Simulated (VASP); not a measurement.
# MnO2 (C2/m) in VASP: further runs, part 3 of 3

VASP 6.6.1.

### Step 5. Relaxation of cell and atoms, PBE+D3(BJ), collinear spin, ferromagnetic start

This run uses another cell than the first one, of 11.39 Å³/atom, 1.035 times its volume.

INCAR reads:

```
SYSTEM = MnO2
PREC     = Accurate       ! precision mode
ENCUT    = 600            ! plane-wave cutoff, eV
EDIFF    = 1E-7           ! SCF threshold, eV
ISMEAR   = 0              ! smearing method
SIGMA    = 0.1            ! smearing width, eV
LREAL    = .False.        ! projectors in reciprocal space
LASPH    = .True.         ! aspherical terms in the spheres
NELM     = 200            ! most SCF steps
ALGO     = Normal         ! electronic algorithm
ISIF     = 3              ! what is computed and relaxed
LWAVE    = .False.        ! write WAVECAR
LCHARG   = .False.        ! write CHGCAR
ISPIN    = 2              ! spin polarisation
MAGMOM   = 2.83 0 0       ! initial moments
LORBIT   = 11             ! projections on sites
LMAXMIX  = 4              ! l up to which the mixer works
GGA      = PE             ! functional
IVDW     = 12             ! dispersion correction
IBRION   = 2              ! ionic algorithm
NSW      = 80             ! ionic steps
EDIFFG   = -0.05          ! ionic threshold
GGA_COMPAT= .False.      
NELMIN   = 4
```

KPOINTS reads:

```
Automatic mesh
0
Gamma
  8 8 4
  0 0 0
```

POSCAR reads:

```
MnO2
1.0
    2.5245981269     -1.4575950720     -0.0003974849
    2.5245981269      1.4575950720     -0.0003974849
   -1.6653303063      0.0000000000      4.6432031855
Mn O
1 2
Direct
    0.0000000000      0.0000000000      0.0000000000
    0.7359720354      0.7359720354      0.2101184387
    0.2640279646      0.2640279646      0.7898815613
```

Potentials or basis: VASP PAW PBE potentials, release 64 (Mn_sv, O).

Launch:

```sh
$ cat potpaw_PBE.64/Mn_sv/POTCAR potpaw_PBE.64/O/POTCAR > POTCAR
$ mpirun -np 1 vasp_std > vasp.out
```

It took 4.7 min on 1 thread of Intel Xeon 6975P-C (Granite Rapids), shared host; peak memory 0.25 GiB.

The run converged. Its results:

```yaml
Free_energy: -24.4316 eV
Relaxed_volume: 10.68 Å³/atom
Relaxed_cell: a = 2.862 Å, b = 2.862 Å, c = 4.806 Å, α = 107.18°, β = 107.18°, γ = 60.00°
Space_group_after_relaxing_to_0.05_Å: R-3m (No. 166)
Energy_gained_by_relaxing: 21.3 meV/atom
Ionic_steps: 8
Pressure_after_relaxing: -0.1 GPa
Largest_force_after_relaxing: 0.014 eV/Å
Band_gap_on_the_k_mesh: 0.88 eV, indirect (least direct gap 0.97 eV)
Net_moment: 3.00 μB per cell
Site_moments: Mn +2.73; O +0.04 μB
Valence_electrons_inside_the_program's_atomic_spheres: Mn 12.76; O 5.00
Dispersion_energy_per_atom: -0.136 eV
```

Forces on the atoms (eV/Å):
```
Mn   0.000  0.000  0.000
O    0.009  0.000 -0.010
O   -0.009  0.000  0.010
```

Stress tensor (GPa, compression positive):
```
 0.10  0.00  0.07
 0.00  0.19  0.00
 0.07  0.00 -0.46
```

Step by step:
```tsv
step	energy change (eV)	largest force (eV/Å)	pressure (GPa)	volume (Å³)
1	0.0000	0.7255	-10.09	34.17
2	0.0701	1.4740	17.65	30.74
3	-0.0611	0.0719	-0.42	32.70
4	-0.0611	0.0894	-0.25	32.67
5	-0.0618	0.0582	-0.19	32.58
6	-0.0623	0.0081	-0.06	32.39
7	-0.0629	0.0083	-0.07	32.30
8	-0.0640	0.0136	-0.06	32.05
```

Final structure:
```xyz
3
Lattice="2.4789 -1.4311 -0.0013 2.4789 1.4311 -0.0013 -1.6370 0.0000 4.5182" Properties=species:S:1:pos:R:3 pbc="T T T"
Mn    0.0000    0.0000    0.0000
O     3.3052    0.0000    0.9542
O     0.0157    0.0000    3.5614
```

Levels at points of the mesh, in eV from the valence-band top:
Spin up:
```tsv
k point	band 12	band 13	band 14	band 15	band 16	band 17	band 18
(0.00, 0.00, 0.00)	-1.37	-1.37	-1.04	-0.34	2.89	2.89	7.20
(0.50, 0.00, 0.00)	-2.27	-1.83	-1.73	-0.95	2.05	2.70	12.06
(0.50, 0.50, 0.00)	-1.92	-1.83	-1.80	-1.10	2.31	2.81	11.12
(0.00, 0.00, 0.50)	-2.37	-1.44	-1.43	-0.09	2.92	2.93	9.41
(0.50, 0.00, 0.50)	-1.91	-1.83	-1.80	-1.10	2.31	2.81	11.12
(0.50, 0.50, 0.50)	-2.25	-1.83	-1.73	-0.95	2.05	2.70	12.08
```
Spin down:
| k point | band 9 | band 10 | band 11 | band 12 | band 13 | band 14 | band 15 | band 16 |
| --- | --- | --- | --- | --- | --- | --- | --- | --- |
| (0.00, 0.00, 0.00) | -4.98 | -1.31 | -1.31 | -0.87 | 0.88 | 0.88 | 2.51 | 4.18 |
| (0.50, 0.00, 0.00) | -4.25 | -3.39 | -2.67 | -2.07 | 1.27 | 1.65 | 1.95 | 3.59 |
| (0.50, 0.50, 0.00) | -4.16 | -2.80 | -2.72 | -1.75 | 1.04 | 1.65 | 1.95 | 3.73 |
| (0.00, 0.00, 0.50) | -4.43 | -2.36 | -1.38 | -1.38 | 0.88 | 0.88 | 2.53 | 4.21 |
| (0.50, 0.00, 0.50) | -4.16 | -2.80 | -2.72 | -1.74 | 1.04 | 1.65 | 1.95 | 3.73 |
| (0.50, 0.50, 0.50) | -4.25 | -3.39 | -2.67 | -2.05 | 1.27 | 1.65 | 1.95 | 3.59 |

Caveat: a cell with one magnetic atom can't hold antiferromagnetic order, which such compounds often take; the relaxation stopped at a loose force limit of 0.05 eV/Å, so its end isn't a converged minimum. A k mesh can miss the band edges.

### Step 6. Single point, PBE+D3(BJ), collinear spin, ferromagnetic start

This run uses another cell than the first one, of 11.39 Å³/atom, 1.035 times its volume.

INCAR reads:

```
SYSTEM = MnO2
PREC = Accurate ; ENCUT = 600
EDIFF = 1E-6 ; ISMEAR = 0
SIGMA = 0.1 ; LREAL = .FALSE.
LASPH = .TRUE. ; NELM = 200
ALGO = Normal ; ISIF = 2
LWAVE = .FALSE. ; LCHARG = .FALSE.
ISPIN = 2 ; MAGMOM = 4 0 0
LORBIT = 11 ; LMAXMIX = 4
GGA = PE ; IVDW = 12
NBANDS = 24 ; GGA_COMPAT = .FALSE.
```

KPOINTS reads:

```
regular mesh
0
G
  8 8 4
  0 0 0
```

POSCAR is that of step 5.

Potentials or basis: VASP PAW PBE potentials, release 64 (Mn_sv, O).

Launch:

```sh
$ cat potpaw_PBE.64/Mn_sv/POTCAR potpaw_PBE.64/O/POTCAR > POTCAR
$ mpirun -np 1 vasp_std > vasp.out
```

It took 2.3 min on 1 thread of Intel Xeon Platinum 8375C at 2.90GHz (Ice Lake), shared host; peak memory 0.26 GiB.

It converged, with:

* Free energy: -24.3676 eV
* Pressure: -10.0 GPa
* Largest force: 0.725 eV/Å
* Band gap on the k mesh: 1.07 eV, indirect (least direct gap 1.18 eV)
* Net moment: 3.00 μB per cell
* Site moments: Mn +2.78; O +0.01 μB
* Valence electrons inside the program's atomic spheres: Mn 12.71; O 4.96
* Dispersion energy per atom: -0.127 eV

Forces on the atoms (eV/Å):
```
Mn   0.000  0.000  0.000
O    0.002  0.000 -0.725
O   -0.002  0.000  0.725
```

Stress tensor (GPa, compression positive):
```
-11.03   0.00   0.00
  0.00 -11.01   0.00
  0.00   0.00  -7.82
```

Levels at points of the mesh, in eV from the valence-band top:
Spin up:
| k point | band 13 | band 14 | band 15 | band 16 | band 17 | band 18 |
| --- | --- | --- | --- | --- | --- | --- |
| (0.00, 0.00, 0.00) | -1.15 | -0.83 | -0.34 | 2.74 | 2.74 | 6.88 |
| (0.50, 0.00, 0.00) | -1.75 | -1.66 | -0.93 | 1.92 | 2.57 | 11.84 |
| (0.50, 0.50, 0.00) | -1.71 | -1.67 | -1.06 | 2.16 | 2.66 | 10.93 |
| (0.00, 0.00, 0.50) | -1.21 | -1.21 | -0.11 | 2.77 | 2.77 | 8.95 |
| (0.50, 0.00, 0.50) | -1.71 | -1.66 | -1.06 | 2.16 | 2.66 | 10.92 |
| (0.50, 0.50, 0.50) | -1.75 | -1.66 | -0.93 | 1.92 | 2.57 | 11.86 |
Spin down:
| k point | band 8 | band 9 | band 10 | band 11 | band 12 | band 13 | band 14 | band 15 | band 16 | band 17 |
| --- | --- | --- | --- | --- | --- | --- | --- | --- | --- | --- |
| (0.00, 0.00, 0.00) | -4.52 | -4.51 | -1.14 | -1.14 | -0.72 | 1.07 | 1.07 | 2.53 | 4.04 | 4.04 |
| (0.50, 0.00, 0.00) | -3.97 | -3.84 | -3.02 | -2.43 | -1.82 | 1.38 | 1.76 | 2.03 | 3.47 | 3.94 |
| (0.50, 0.50, 0.00) | -4.24 | -3.77 | -2.54 | -2.45 | -1.55 | 1.20 | 1.77 | 2.03 | 3.59 | 4.00 |
| (0.00, 0.00, 0.50) | -4.49 | -4.10 | -2.03 | -1.20 | -1.20 | 1.07 | 1.07 | 2.54 | 4.07 | 4.07 |
| (0.50, 0.00, 0.50) | -4.25 | -3.77 | -2.54 | -2.46 | -1.54 | 1.20 | 1.77 | 2.03 | 3.59 | 4.00 |
| (0.50, 0.50, 0.50) | -3.98 | -3.84 | -3.02 | -2.43 | -1.81 | 1.38 | 1.76 | 2.03 | 3.46 | 3.94 |

Caveat: a cell with one magnetic atom can't hold antiferromagnetic order, which such compounds often take.

### Step 7. Summary

| task | potentials or basis | cell | cutoff (eV) | second run | gap on the mesh (eV) | pressure (GPa) | moment (μB) | relaxed volume (Å³/atom) | largest force (eV/Å) |
| --- | --- | --- | --- | --- | --- | --- | --- | --- | --- |
| single point | VASP PAW PBE potentials, release 64 (Mn_pv, O) | a = 2.869, b = 2.869, c = 4.917 Å, angles 106.8, 106.8, 60.0°, 3 atoms | 520 | - | 0.88 | 1.1 | 3.00 | - | 0.13 |
| relaxation of cell and atoms | VASP PAW PBE potentials, release 64 (Mn_pv, O) | relaxed from a = 2.915, b = 2.915, c = 4.933 Å, angles 107.0, 107.0, 60.0°, 3 atoms | 600 | - | 0.90 | -0.3 | 3.00 | 10.99 | 0.04 |
| single point | VASP PAW PBE potentials, release 64 (Mn_pv, O) | a = 2.915, b = 2.915, c = 4.933 Å, angles 107.0, 107.0, 60.0°, 3 atoms | 520 | - | 1.04 | -8.0 | 3.00 | - | 0.64 |
| relaxation of cell and atoms | VASP PAW PBE potentials, release 64 (Mn_sv, O) | relaxed from a = 2.915, b = 2.915, c = 4.933 Å, angles 107.0, 107.0, 60.0°, 3 atoms | 600 | valence_matched | 0.88 | -0.1 | 3.00 | 10.68 | 0.01 |
| single point | VASP PAW PBE potentials, release 64 (Mn_sv, O) | a = 2.915, b = 2.915, c = 4.933 Å, angles 107.0, 107.0, 60.0°, 3 atoms | 600 | valence_matched | 1.07 | -10.0 | 3.00 | - | 0.73 |

Alike in all rows: level PBE+D3(BJ); spin collinear, ferromagnetic start; k mesh 8 × 8 × 4; smearing gaussian 0.1 eV.

Caveats: a cell with one magnetic atom can't hold antiferromagnetic order, which such compounds often take; the relaxation stopped at a loose force limit of 0.05 eV/Å, so its end isn't a converged minimum (some runs).

Total energies depend on the potentials used, so only differences within one code and one set of settings carry meaning.
